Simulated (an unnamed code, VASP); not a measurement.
**Sr3Ta2O: VASP beside the unnamed code**

```
Sr Ta O
1.0
     5.82301    0.00000    0.00000
    -2.91150    5.04287    0.00000
     0.00000    0.00000    5.52593
Sr Ta O
3 2 1
Direct
  0.50000 0.00000 0.00000
  0.00000 0.50000 0.00000
  0.50000 0.50000 0.00000
  0.00000 0.00000 0.79154
  0.00000 0.00000 0.20846
  0.00000 0.00000 0.50000
```

Alike in both runs: task single point; functional PBE; k mesh 3 × 3 × 4; occupations gaussian, width 0.1 eV; no spin polarisation.

|  | VASP | unnamed code |
| --- | --- | --- |
| version | VASP 6.6.1 | unnamed code |
| potentials or method | VASP PAW PBE potentials, release 64 (Sr_sv, Ta_sv_GW, O) | scalar-relativistic, plane waves, PAW |
| plane-wave cutoff (eV) | 700 | 420 |
| valence electrons in the cell | 62 | 62 |

VASP gave:

| Property | Result |
| --- | --- |
| gap on the k mesh at the Fermi level (eV) | none |
| rms of the force components (eV/Å) | 4.319 |

Q: What did the unnamed code give for the same quantities?

A: gap on the k mesh at the Fermi level (eV): none; rms of the force components (eV/Å): 4.241.

Atom by atom the forces differ by 0.078 eV/Å (rms over components). A gap of «none» marks a metal or a gap that the smearing closes. With one functional, cell and mesh, what is left measures potentials, basis and numerics.

The k mesh is coarse, so the values compare programs but aren't converged. Neither program's run includes spin-orbit coupling.

Time and hardware:

|  | VASP | unnamed code |
| --- | --- | --- |
| wall time | not given | 5 s |
| run on | 1 core | 1 thread |
| processor | Intel Xeon Platinum 8375C (Ice Lake) | Intel Xeon Platinum 8375C (Ice Lake) |
| launch command | `mpirun -np 1 vasp_std > vasp.out` | `dft run input.yaml --threads 1 --pin off --max-ram 2560MiB --backend cpu --events-out ev --progress --plain --runs-dir out` |

Each run was timed once on a shared host, so it is rough. A run may also have computed things that aren't shown. The unnamed code was a development build.
